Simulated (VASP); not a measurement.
# SiGe: single point with PBE+D3(BJ)

System: SiGe, a slab with vacuum.

```
Si Ge
1.0
     3.92056    0.00000    0.00000
    -1.96028    3.39531    0.00000
     0.00000    0.00000   18.67644
Si Ge
2 2
Direct
  0.33333 0.66667 0.27244
  0.50000 0.00000 0.51918
  0.66667 0.33333 0.24095
  0.83333 0.66667 0.48769
```

This cell differs from its parent crystal: layers slid over each other.

```json
{
  "Program": "VASP 6.6.1",
  "Task": "single point",
  "Functional": "PBE",
  "Dispersion": "D3(BJ)",
  "Potentials or basis": "VASP PAW PBE potentials, release 64 (Si, Ge_d)",
  "Cutoff": "410 eV",
  "k mesh": "9 × 9 × 1",
  "Occupations": "gaussian, width 0.1 eV",
  "Spin": "no spin polarisation"
}
```

```
Largest force              : 0.115 eV/Å
Band gap on the k mesh     : 0.45 eV
Dispersion energy per atom : -0.218 eV
```

Forces on the atoms (eV/Å):
```
Si   0.000  0.004  0.115
Si   0.000  0.010 -0.040
Ge   0.000 -0.013  0.037
Ge   0.000 -0.001 -0.112
```

Levels at points of the mesh, in eV from the valence-band top:
```csv
k point,band 15,band 16,band 17,band 18,band 19,band 20,band 21,band 22
"(0.00, 0.00, 0.00)",-0.59,-0.58,-0.55,-0.55,1.49,1.51,2.34,3.57
```

It took 2.6 min on 1 thread of Intel(R) Xeon(R) Platinum 8488C (Sapphire Rapids), with other jobs on the host, peak memory 0.35 GiB.

Caveat: the cell differs from its parent crystal (layers slid over each other).
